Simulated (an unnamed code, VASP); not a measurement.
**InSbTe3 in VASP and in the unnamed code**

```
CELL_PARAMETERS angstrom
6.47329 0.00000 0.00000
-3.23664 5.60603 0.00000
0.00000 0.00000 5.53388
ATOMIC_POSITIONS crystal
In 0.00000 0.00000 0.50000
Sb 0.00000 0.00000 0.00000
Te 0.50000 0.00000 0.50000
Te 0.00000 0.50000 0.50000
Te 0.50000 0.50000 0.50000
```

Alike in both runs: functional PBE; k mesh 3 × 3 × 4; occupations gaussian, width 0.1 eV; no spin polarisation.

The unnamed code relaxed the structure, and its values are those at the end. VASP's run is a single point on that final structure, the one shown.

```csv
,VASP,unnamed code
version,VASP 6.6.1,unnamed code
potentials or method,"VASP PAW PBE potentials, release 64 (In_d, Sb, Te)","scalar-relativistic, plane waves, PAW"
plane-wave cutoff (eV),520,420
valence electrons in the cell,36,76
```

|  | VASP | unnamed code | unnamed code less VASP |
| --- | --- | --- | --- |
| gap on the k mesh at the Fermi level (eV) | none | none | - |
| pressure (GPa) | 0.1 | 0.1 | +0.04 |

A gap of «none» marks a metal or a gap that the smearing closes. VASP's potentials hold 36 valence electrons a cell and the unnamed code's 76, so a difference there can come from the potentials and not from the codes.

The k mesh is coarse, so the values compare programs but aren't converged. Neither program's run includes spin-orbit coupling.

Time and hardware:

|  | VASP | unnamed code |
| --- | --- | --- |
| wall time | not given | 71 s |
| run on | 1 core | 1 thread |
| processor | AMD EPYC 7R13 (Zen 3) | Intel Xeon at 2.5 GHz (Skylake/Cascade Lake) |
| launch command | `mpirun -np 1 vasp_std > vasp.out` | `dft run input.yaml --threads 1 --pin off --max-ram 2560MiB --backend cpu --events-out ev --progress --plain --runs-dir out` |

Each time is that of a single run on a host shared with other jobs, which can slow it. The unnamed code's time covers its whole relaxation, of 6 steps. The unnamed code was a development build.
